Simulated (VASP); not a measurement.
Hf:

```
Hf
1.0
     0.00000    2.11685    2.11685
     2.11685    0.00000    2.11685
     2.11685    2.11685    0.00000
Hf
1
Direct
  0.00000 0.00000 0.00000
```

This isn't the form of Hf at room conditions, which is hcp.

Base run:

| Quantity | Value |
| --- | --- |
| Program | VASP 6.6.1 |
| Functional | revPBE |
| Potentials or basis | VASP PAW PBE potentials, release 64 (Hf_pv) |
| Cutoff | 500 eV |
| k mesh | 16 × 16 × 16 |
| Occupations | fermi-dirac, width 0.05 eV |
| Spin | no spin polarisation |

Its results: band gap on the k mesh zero (bands 5 and 6 overlap by 1.93 eV); pressure 25.5 GPa.

The run is repeated on the same cell with these changes: functional from revPBE to r2SCAN; cutoff from 500 eV to 550 eV. What comes out?

Band gap on the k mesh zero (bands 5 and 6 overlap by 2.13 eV); pressure 22.1 GPa.

Caveats: the cell stands under pressure; the PAW data sets were made with another functional, which shifts forces and pressure a little; spin-orbit coupling is left out, which moves the levels of the heavy elements.

Wall time of the runs: revPBE single point, 14 s; r2SCAN single point, 46 s. They ran on one MPI rank of Intel Xeon Platinum 8488C (Sapphire Rapids). Launch command: `mpirun -np 1 vasp_std > vasp.out`. Each time covers all that its run computed. The hosts were shared with other jobs.
